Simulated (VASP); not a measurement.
# Ge5H2 in VASP: notebook

Ge5H2 is run at these levels: LDA; tasks: relaxation of the atoms, single point.

All numbers are computed with VASP 6.6.1; they aren't measurements. Logs are shortened: lines on timing, memory, paths and dates and some standing lists are left out, and cuts for length are marked.

### Step 1. The cell of the first run

The cell holds a slab with vacuum, 28 atoms: a = 7.950 Å, b = 7.950 Å, c = 19.378 Å, α = 90.00°, β = 90.00°, γ = 90.00°.

### Step 2. Relaxation of the atoms, LDA

Contents of INCAR:

```
  ALGO = Normal
  DIPOL = 0.5 0.5 0.342
  EDIFF = 1E-6
  EDIFFG = -0.03
  ENCUT = 520
  GGA = CA
  IBRION = 2
  IDIPOL = 3
  ISIF = 2
  ISMEAR = 0
  KPAR = 2
  LASPH = True
  LCHARG = False
  LDIPOL = True
  LREAL = Auto
  LWAVE = False
  NELM = 80
  NSW = 50
  PREC = Accurate
  SIGMA = 0.05
```

Contents of KPOINTS:

```
k-points
0
Gamma
  3 3 1
```

Contents of POSCAR:

```
Ge5H2
1.0
    7.9504584305      0.0000000000      0.0000000000
    0.0000000000      7.9504584305      0.0000000000
    0.0000000000      0.0000000000     19.3782629924
Ge H
20 8
Selective dynamics
Direct
    0.5000000000      0.5000000000      0.2531929680  F F F
    0.5000000000      0.0000000000      0.2531929680  F F F
    0.0000000000      0.5000000000      0.2531929680  F F F
    0.0000000000      0.0000000000      0.2531929680  F F F
    0.7500000000      0.5000000000      0.3257204060  F F F
    0.7500000000      0.0000000000      0.3257204060  F F F
    0.2500000000      0.5000000000      0.3257204060  F F F
    0.2500000000      0.0000000000      0.3257204060  F F F
    0.7439283473      0.7489393855      0.4012967882  T T T
    0.7439283473      0.2510606145      0.4012967882  T T T
    0.2610324014      0.7481622420      0.3953964417  T T T
    0.2610324014      0.2518377580      0.3953964417  T T T
    0.0041599893      0.7452271011      0.4730001398  T T T
    0.0041599893      0.2547728989      0.4730001398  T T T
    0.4932675370      0.7495651429      0.4773318023  T T T
    0.4932675370      0.2504348571      0.4773318023  T T T
    0.1492681732      0.0000000000      0.5062609423  T T F
    0.1522390331      0.5000000000      0.5062609423  T T F
    0.4365972204      0.0000000000      0.5519471727  T T T
    0.4501054666      0.5000000000      0.5546389602  T T T
    0.5090621173      0.6542935074      0.2055986752  F F F
    0.5090621173      0.3457064926      0.2055986752  F F F
    0.5090621173      0.1542935074      0.2055986752  F F F
    0.5090621173     -0.1542935074      0.2055986752  F F F
   -0.0090621173      0.3457064926      0.2055986752  F F F
   -0.0090621173      0.6542935074      0.2055986752  F F F
   -0.0090621173     -0.1542935074      0.2055986752  F F F
   -0.0090621173      0.1542935074      0.2055986752  F F F
```

Potentials or basis: VASP PAW LDA potentials, release 64 (Ge_d, H).

Command:

```sh
$ cat potpaw_LDA.64/Ge_d/POTCAR potpaw_LDA.64/H/POTCAR > POTCAR
$ mpirun -np 8 vasp_std > vasp.out
```

OUTCAR:

```text
EDIFF = 1E-6
   EDIFFG = -0.03
   ENCUT = 520
   GGA = CA
   IBRION = 2
   ISIF = 2
   ISMEAR = 0
   LASPH = True
   LREAL = Auto
   NELM = 80
   NSW = 50
   PREC = Accurate

 ion  position               nearest neighbor table
   1  0.500  0.500  0.253-  21 1.54  22 1.54   5 2.43   7 2.43
   2  0.500  0.000  0.253-  23 1.54  24 1.54   6 2.43   8 2.43
   3  0.000  0.500  0.253-  25 1.54  26 1.54   5 2.43   7 2.43
   4  0.000  0.000  0.253-  27 1.54  28 1.54   6 2.43   8 2.43
   5  0.750  0.500  0.326-   1 2.43   3 2.43   9 2.46  10 2.46
   6  0.750  0.000  0.326-   2 2.43   4 2.43   9 2.48  10 2.48
[... 8 lines left out ...]
  15  0.493  0.750  0.477-  11 2.44   9 2.48  19 2.50  20 2.51
  16  0.493  0.250  0.477-  12 2.44  10 2.48  19 2.50  20 2.51
  17  0.149  0.000  0.506-  13 2.42  14 2.42  19 2.45
  18  0.152  0.500  0.506-  13 2.37  14 2.37  20 2.55
  19  0.437  0.000  0.552-  17 2.45  16 2.50  15 2.50
  20  0.450  0.500  0.555-  15 2.51  16 2.51  18 2.55
  21  0.509  0.654  0.206-   1 1.54
  22  0.509  0.346  0.206-   1 1.54
  23  0.509  0.154  0.206-   2 1.54
  24  0.509  0.846  0.206-   2 1.54
  25  0.991  0.346  0.206-   3 1.54
  26  0.991  0.654  0.206-   3 1.54
  27  0.991  0.846  0.206-   4 1.54
  28  0.991  0.154  0.206-   4 1.54

  LATTYP: Found a simple tetragonal cell.
 ALAT       =     7.9504584305
 C/A-ratio  =     2.4373768081

  Lattice vectors:

 A1 = (   7.9504584305,   0.0000000000,   0.0000000000)
 A2 = (   0.0000000000,   7.9504584305,   0.0000000000)
 A3 = (   0.0000000000,   0.0000000000,  19.3782629924)

Analysis of symmetry for initial positions (statically):
=====================================================================
 Subroutine PRICEL returns:
 Original cell was already a primitive cell.

 Routine SETGRP: Setting up the symmetry group for a
 simple tetragonal supercell.

 Subroutine GETGRP returns: Found  2 space group operations
 (whereof  2 operations were pure point group operations)
 out of a pool of 16 trial point group operations.

The static configuration has the point symmetry C_1h.

Analysis of symmetry for dynamics (positions and initial velocities):
=====================================================================
 Subroutine PRICEL returns:
 Original cell was already a primitive cell.

 Routine SETGRP: Setting up the symmetry group for a
 simple tetragonal supercell.

 Subroutine GETGRP returns: Found  2 space group operations
 (whereof  2 operations were pure point group operations)
 out of a pool of 16 trial point group operations.

The dynamic configuration has the point symmetry C_1h.

Analysis of constrained symmetry for selective dynamics:
=====================================================================
 Subroutine PRICEL returns:
 Original cell was already a primitive cell.

 Routine SETGRP: Setting up the symmetry group for a
 simple tetragonal supercell.

 Subroutine GETGRP returns: Found  2 space group operations
 (whereof  2 operations were pure point group operations)
 out of a pool of 16 trial point group operations.

The constrained configuration has the point symmetry C_1h.

 Subroutine INISYM returns: Found  2 space group operations
 (whereof  2 operations are pure point group operations),
 and found     1 'primitive' translations

----------------------------------------------------------------------------------------

                                     Primitive cell

  volume of cell :    1224.8959

  direct lattice vectors                    reciprocal lattice vectors
     7.950458431  0.000000000  0.000000000     0.125778911  0.000000000  0.000000000
     0.000000000  7.950458431  0.000000000     0.000000000  0.125778911  0.000000000
[... 104 lines left out ...]
   NGX,Y,Z   is equivalent  to a cutoff of  12.55, 12.55, 12.35 a.u.
   NGXF,Y,Z  is equivalent  to a cutoff of  25.09, 25.09, 24.71 a.u.
 SYSTEM =  unknown system
   PREC   = accura    normal or accurate (medium, high low for compatibility)
   ISTART =      0    job   : 0-new  1-cont  2-samecut
   ICHARG =      2    charge: 1-file 2-atom 10-const
   ISPIN  =      1    spin polarized calculation?
   LNONCOLLINEAR =      F non collinear calculations
   LSORBIT =      F    spin-orbit coupling
   LASPH  =      T    aspherical Exc in radial PAW
   ENCUT  =  520.0 eV  38.22 Ry    6.18 a.u.  14.78 14.78 36.03*2*pi/ulx,y,z
   NELM   =     80;   NELMIN=  2; NELMDL= -5     # of ELM steps
   EDIFF  = 0.1E-05   stopping-criterion for ELM
   LREAL  =      T    real-space projection
   EDIFFG = -.3E-01   stopping-criterion for IOM
   NSW    =     50    number of steps for IOM
   IBRION =      2    ionic relax: 0-MD 1-quasi-New 2-CG
   NFREE  =      1    steps in history (QN), initial steepest desc. (CG)
   ISIF   =      2    stress and relaxation
   ISYM   =      2    0-nonsym 1-usesym 2-fastsym
   POTIM  = 0.5000    time-step for ionic-motion
   TEBEG  =    0.0;   TEEND  =   0.0 temperature during run
   PSTRESS=    0.0 pullay stress
   NELECT =     288.0000    total number of electrons
   NUPDOWN=      -1.0000    fix difference up-down
   EMIN   =  10.00;   EMAX   =-10.00  energy-range for DOS
   EFERMI =   0.00;   METHOD = LEGACY
   ISMEAR =     0;   SIGMA  =   0.05  broadening in eV -4-tet -1-fermi 0-gaus
   EFERMI_NEDOS =   21; number of points for ismear=-14 and -15
   IALGO  =     38    algorithm
   IMIX   =      4    mixing-type and parameters
     AMIX     =   0.40;   BMIX     =  1.00
     AMIX_MAG =   1.60;   BMIX_MAG =  1.00
  volume/ion in A,a.u.               =      43.75       295.21
  Fermi-wavevector in a.u.,A,eV,Ry     =   1.010429  1.909435 13.891104  1.020967
  Thomas-Fermi vector in A             =   2.143418
   LORBIT       =      0    0 simple, 1 ext, 2 COOP (PROOUT), +10 PAW based schemes
   GGA     = CA    functional components
   LHFCALC =     F    Hartree Fock is set to
   AEXX    =    0.0000 exact exchange contribution
   IVDW    =     0    specifies the selected vdW correction
   LEPSILON=     F    determine dielectric tensor
   LRPA    =     F    only Hartree local field effects (RPA)
 conjugate gradient relaxation of ions
 non-spin polarized calculation
 Gauss-broadening in eV      SIGMA  =   0.05
  energy-cutoff  :      520.00
  volume of cell :     1224.90
 maximum number of plane-waves:     33008
 NGX is ok and might be reduce to    60

 dipolmoment           0.000000      0.000000     -0.000718 electrons x Angstroem

--------------------------------------- Ionic step        1  -------------------------------------------

 number of electron     287.9999938 magnetization

 Free energy of the ion-electron system (eV)
  ---------------------------------------------------
  ext. energy  EPLUGINS =         0.00000000
  ---------------------------------------------------
  free energy    TOTEN  =      -124.27671822 eV

  energy without entropy =     -124.27671822  energy(sigma->0) =     -124.27671822

------------------------ aborting loop because EDIFF is reached ----------------------------------------

  FORCE on cell =-STRESS in cart. coord.  units (eV):
  Direction    XX          YY          ZZ          XY          YZ          ZX
  --------------------------------------------------------------------------------------
  -------------------------------------------------------------------------------------
  Total       -5.4133005     10.6286807     -1.2543842      0.0000000      0.0000000     -0.3573954
  in kB       -7.0806565     13.9024312     -1.6407484      0.0000000      0.0000000     -0.4674771
  external PRESSURE =       1.7270088 kB  Pullay stress =       0.0000000 kB
[... 167 lines left out ...]
  FREE ENERGIE OF THE ION-ELECTRON SYSTEM (eV)
  ---------------------------------------------------
  free  energy   TOTEN  =      -124.3258160213 eV

  energy  without entropy=     -124.3258160213  energy(sigma->0) =     -124.32581602

[... ionic steps 4 to 10 ...]

--------------------------------------- Ionic step       11  -------------------------------------------

 number of electron     287.9999873 magnetization

------------------------ aborting loop because EDIFF is reached ----------------------------------------
[... 59 lines left out ...]
 number of electron     287.9999872 magnetization

------------------------ aborting loop because EDIFF is reached ----------------------------------------

 vacuum level on the upper side and lower side of the slab       (xc-potential included)         0.000        -0.179

  FORCE on cell =-STRESS in cart. coord.  units (eV):
  Direction    XX          YY          ZZ          XY          YZ          ZX
  --------------------------------------------------------------------------------------
  -------------------------------------------------------------------------------------
  Total       -5.1544592     10.3586788     -0.4281651      0.0000000      0.0000000      0.0051082
  in kB       -6.7420893     13.5492658     -0.5600446      0.0000000      0.0000000      0.0066816
  external PRESSURE =       2.0823773 kB  Pullay stress =       0.0000000 kB
[... 49 lines left out ...]
--------------------------------------- Ionic step       13  -------------------------------------------

 number of electron     287.9999874 magnetization

 dipolmoment           0.000000      0.000000      0.096895 electrons x Angstroem

 Free energy of the ion-electron system (eV)
  ---------------------------------------------------
  ext. energy  EPLUGINS =         0.00000000
  ---------------------------------------------------
  free energy    TOTEN  =      -124.33788990 eV

  energy without entropy =     -124.33788990  energy(sigma->0) =     -124.33788990

 E-fermi :  -1.1159     XC(G=0):  -4.7590

 val. band max:       -1.4038182793   @ k =   0.3333   0.0000   0.0000
 cond. band min:      -0.8757030608   @ k =   0.0000   0.0000   0.0000
 fundamental gap:      0.5281152185
 Fermi energy:        -1.1158762987

 k-point     1 :       0.0000    0.0000    0.0000
  band No.  band energies     occupation
      1     -26.2728      2.00000
      2     -26.2658      2.00000
      3     -26.2296      2.00000
      4     -26.2244      2.00000
      5     -26.1851      2.00000
      6     -26.1807      2.00000
[... 625 lines left out ...]
    155       1.7812      0.00000
    156       1.8374      0.00000
 [bands above 156 left out]

------------------------ aborting loop because EDIFF is reached ----------------------------------------

 vacuum level on the upper side and lower side of the slab       (xc-potential included)        -0.012        -0.201

  FORCE on cell =-STRESS in cart. coord.  units (eV):
  Direction    XX          YY          ZZ          XY          YZ          ZX
  --------------------------------------------------------------------------------------
  -------------------------------------------------------------------------------------
  Total       -5.0884402     10.3579811     -0.3751426      0.0000000      0.0000000      0.0246151
  in kB       -6.6557358     13.5483532     -0.4906906      0.0000000      0.0000000      0.0321968
  external PRESSURE =       2.1339756 kB  Pullay stress =       0.0000000 kB
[... 43 lines left out ...]
  FREE ENERGIE OF THE ION-ELECTRON SYSTEM (eV)
  ---------------------------------------------------
  free  energy   TOTEN  =      -124.3378898952 eV

  energy  without entropy=     -124.3378898952  energy(sigma->0) =     -124.33788990

 reached required accuracy - stopping structural energy minimisation

 vacuum level on the upper side and lower side of the slab         3.502         3.303
```

Run time: 13 min. Hardware: 8 MPI ranks of Intel Xeon 6975P-C (Granite Rapids), shared host; peak memory 0.46 GiB.

What came out:

```yaml
Free_energy: -124.3379 eV
Energy_gained_by_relaxing: 2.2 meV/atom
Ionic_steps: 13
Band_gap_on_the_k_mesh: 0.53 eV
```

The path:
```tsv
step	energy change (eV)	largest force on free atoms (eV/Å)	pressure (GPa)
1	0.0000	0.7169	0.17
2	-0.0476	0.2403	0.16
3	-0.0491	0.1712	0.16
4	-0.0539	0.1156	0.17
5	-0.0551	0.1066	0.17
6	-0.0571	0.0833	0.18
7	-0.0589	0.0584	0.19
8	-0.0592	0.0812	0.20
9	-0.0606	0.0448	0.20
10	-0.0609	0.0373	0.21
11	-0.0609	0.0399	0.21
12	-0.0609	0.0390	0.21
13	-0.0612	0.0224	0.21
```

Final structure:
```yaml
crystal:
  lattice:
    - [7.95046, 0.00000, 0.00000]
    - [0.00000, 7.95046, 0.00000]
    - [0.00000, 0.00000, 19.37826]
  atoms:
    - { symbol: Ge, position: [0.50000, 0.50000, 0.25319] }
    - { symbol: Ge, position: [0.50000, 0.00000, 0.25319] }
    - { symbol: Ge, position: [0.00000, 0.50000, 0.25319] }
    - { symbol: Ge, position: [0.00000, 0.00000, 0.25319] }
    - { symbol: Ge, position: [0.75000, 0.50000, 0.32572] }
    - { symbol: Ge, position: [0.75000, 0.00000, 0.32572] }
    - { symbol: Ge, position: [0.25000, 0.50000, 0.32572] }
    - { symbol: Ge, position: [0.25000, 0.00000, 0.32572] }
    - { symbol: Ge, position: [0.74396, 0.74995, 0.40025] }
    - { symbol: Ge, position: [0.74396, 0.25005, 0.40025] }
    - { symbol: Ge, position: [0.26243, 0.75004, 0.39488] }
    - { symbol: Ge, position: [0.26243, 0.24996, 0.39488] }
    - { symbol: Ge, position: [0.00176, 0.74965, 0.47173] }
    - { symbol: Ge, position: [0.00176, 0.25035, 0.47173] }
    - { symbol: Ge, position: [0.49560, 0.75035, 0.47664] }
    - { symbol: Ge, position: [0.49560, 0.24965, 0.47664] }
    - { symbol: Ge, position: [0.15148, 0.00000, 0.50626] }
    - { symbol: Ge, position: [0.15294, 0.50000, 0.50626] }
    - { symbol: Ge, position: [0.44033, 0.00000, 0.55192] }
    - { symbol: Ge, position: [0.44151, 0.50000, 0.55162] }
    - { symbol: H, position: [0.50906, 0.65429, 0.20560] }
    - { symbol: H, position: [0.50906, 0.34571, 0.20560] }
    - { symbol: H, position: [0.50906, 0.15429, 0.20560] }
    - { symbol: H, position: [0.50906, 0.84571, 0.20560] }
    - { symbol: H, position: [0.99094, 0.34571, 0.20560] }
    - { symbol: H, position: [0.99094, 0.65429, 0.20560] }
    - { symbol: H, position: [0.99094, 0.84571, 0.20560] }
    - { symbol: H, position: [0.99094, 0.15429, 0.20560] }
```

(Part 1 of 2 ends here.)
